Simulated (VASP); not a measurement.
A run of VASP 6.6.1 is set up as follows.

File POSCAR:

```
Ti
1.0
    2.9004352002      0.0000000000      0.0000000000
   -1.4502176001      2.5118505654      0.0000000000
    0.0000000000      0.0000000000     24.1819808939
Ti
5
Direct
    0.6666666667      0.3333333333      0.3101482890
    0.3333333333      0.6666666667      0.4050741445
    0.6666666667      0.3333333333      0.5000000000
    0.3333333333      0.6666666667      0.5949258555
    0.6666666667      0.3333333333      0.6898517110
```

The input INCAR.step1:

```
SYSTEM = Ti
PREC     = Accurate       ! precision mode
ENCUT    = 440            ! plane-wave cutoff, eV
ISMEAR   = 0              ! smearing method
SIGMA    = 0.1            ! smearing width, eV
LREAL    = .FALSE.        ! projectors in reciprocal space
LASPH    = .TRUE.         ! aspherical terms in the spheres
NELM     = 120            ! most SCF steps
LDIPOL   = .TRUE.       
IDIPOL   = 3            
DIPOL    = 0.5 0.5 0.500
NBANDS   = 38             ! bands
GGA      = PE             ! functional
ALGO     = Normal         ! electronic algorithm
EDIFF    = 1E-5           ! SCF threshold, eV
LWAVE    = .TRUE.         ! write WAVECAR
LCHARG   = .FALSE.        ! write CHGCAR
GGA_COMPAT= .FALSE.      
NELMDL   = -8
```

INCAR.step2

```
SYSTEM = Ti
PREC     = Accurate       ! precision mode
ENCUT    = 440            ! plane-wave cutoff, eV
EDIFF    = 1E-6           ! SCF threshold, eV
ISMEAR   = 0              ! smearing method
SIGMA    = 0.1            ! smearing width, eV
LREAL    = .FALSE.        ! projectors in reciprocal space
LASPH    = .TRUE.         ! aspherical terms in the spheres
NELM     = 120            ! most SCF steps
ALGO     = Normal         ! electronic algorithm
ISIF     = 2              ! what is computed and relaxed
LWAVE    = .FALSE.        ! write WAVECAR
LCHARG   = .FALSE.        ! write CHGCAR
LDIPOL   = .TRUE.       
IDIPOL   = 3            
DIPOL    = 0.5 0.5 0.500
METAGGA  = R2SCAN         ! meta-GGA
LMIXTAU  = .TRUE.       
NBANDS   = 38             ! bands
ISTART   = 1            
GGA_COMPAT= .FALSE.
```

The input KPOINTS:

```
regular mesh
0
G
  12 12 1
  0 0 0
```

Potentials or basis: VASP PAW PBE potentials, release 64 (Ti_sv).

Run with:

```sh
$ cat potpaw_PBE.64/Ti_sv/POTCAR > POTCAR
$ cp INCAR.step1 INCAR
$ mpirun -np 1 vasp_std > vasp.out
$ cp INCAR.step2 INCAR
$ mpirun -np 1 vasp_std > vasp.out
```

**Question.** Predict the band gap on the k mesh.

**Answer.** Zero (bands 30 and 31 overlap by 0.98 eV).

**Question.** Estimate the largest force.

**Answer.** 0.679 eV/Å.

Forces on the atoms (eV/Å):
```
Ti   0.000  0.000  0.363
Ti   0.000  0.000 -0.679
Ti   0.000  0.000  0.000
Ti   0.000  0.000  0.679
Ti   0.000  0.000 -0.363
```

Caveat: the PAW data sets were made with another functional, which shifts forces and pressure a little.

Time and hardware: the r2SCAN single point behind this (5 atoms in its input) took 31 min on one MPI rank of Intel Xeon 8259CL. The host was shared, so the time is rough.
